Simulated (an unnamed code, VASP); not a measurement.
**VGe3 in VASP and in the unnamed code**

The input INCAR:

```
  PREC = Accurate
  ENCUT = 520
  EDIFF = 1E-8
  ISMEAR = -1
  SIGMA = 0.05
  LREAL = F
  LASPH = T
  NELM = 150
  ALGO = Normal
  ISIF = 2
  LWAVE = F
  LCHARG = F
  ISPIN = 2
  MAGMOM = 1.5 1.5 0 0 0 0 0 0
  LORBIT = 11
  LMAXMIX = 4
  GGA = PE
  LEFG = T
  NBANDS = 69
```

KPOINTS

```
regular mesh
0
Gamma
  7 7 7
```

The input POSCAR:

```
VGe3
1.0
    4.7680000000      0.0000000000      0.0000000000
    0.0000000000      4.7680000000      0.0000000000
    0.0000000000      0.0000000000      4.7680000000
V Ge
2 6
Direct
    0.0000000000      0.0000000000      0.0000000000
    0.5000000000      0.5000000000      0.5000000000
    0.2500000000      0.0000000000      0.5000000000
    0.5000000000      0.7500000000      0.0000000000
    0.7500000000      0.0000000000      0.5000000000
    0.5000000000      0.2500000000      0.0000000000
    0.0000000000      0.5000000000      0.7500000000
    0.0000000000      0.5000000000      0.2500000000
```

Input for the unnamed code:

```yaml
crystal:
  lattice:
    - [4.768, 0.0, 0.0]
    - [0.0, 4.768, 0.0]
    - [0.0, 0.0, 4.768]
  atoms:
    - { symbol: V, position: [0.0, 0.0, 0.0], spin: 1.5 }
    - { symbol: V, position: [0.5, 0.5, 0.5], spin: 1.5 }
    - { symbol: Ge, position: [0.25, 0.0, 0.5] }
    - { symbol: Ge, position: [0.5, 0.75, 0.0] }
    - { symbol: Ge, position: [0.75, 0.0, 0.5] }
    - { symbol: Ge, position: [0.5, 0.25, 0.0] }
    - { symbol: Ge, position: [0.0, 0.5, 0.75] }
    - { symbol: Ge, position: [0.0, 0.5, 0.25] }
magnetization:
  spin_polarized: true
kpoints:
  mp_grid: { grid: [7, 7, 7] }
scf:
  occupations: { method: fermi_dirac, width: 0.05 }
hamiltonian:
  xc: pbe
  pseudopotentials: { kind: paw }
output:
  forces: true
  stress: true
  populations: true
  efg:
    quadrupole_moments_barn: { V: -0.052, Ge: -0.196 }
    contact_densities: true
  write_density: true
  write_potential: true
  elf: true
  volumetric_format: npy
```

Alike in both runs: task electric field gradients; functional PBE; k mesh 7 × 7 × 7; occupations fermi-dirac, width 0.05 eV; collinear spin.

|  | VASP | unnamed code |
| --- | --- | --- |
| version | VASP 6.6.1 | unnamed code |
| potentials or method | VASP PAW PBE potentials, release 64 (V_sv, Ge_d) | plane-wave PAW, scalar-relativistic |
| plane-wave cutoff (eV) | 520 | 420 |
| valence electrons in the cell | 110 | 110 |

VASP gave:

- net moment per atom (μB): 0.34
- size of the moment on the site where the two differ most (μB): 1.18
- size of Vzz on the site where it differs most (V/Å²): 21.7

Question: Which values does the unnamed code return?

Answer: net moment per atom (μB): 0.34; size of the moment on the site where the two differ most (μB): 1.13; size of Vzz on the site where it differs most (V/Å²): 15.0.

Site moments also hang on the region over which each program counts them. The functional is the same, so the differences come from potentials, cutoffs and numerics.

Run times:

- unnamed code: 77 s of wall time on 1 thread of an Arm Neoverse N1, started by `dft run input.yaml --threads 1 --pin off --max-ram 3072MiB --backend cpu --events-out ev --progress --plain --runs-dir out`.

Each run was timed once on a shared host, so it is rough. A run may also have computed things that aren't shown. The unnamed code was a development build. These times show the scale of the cost.
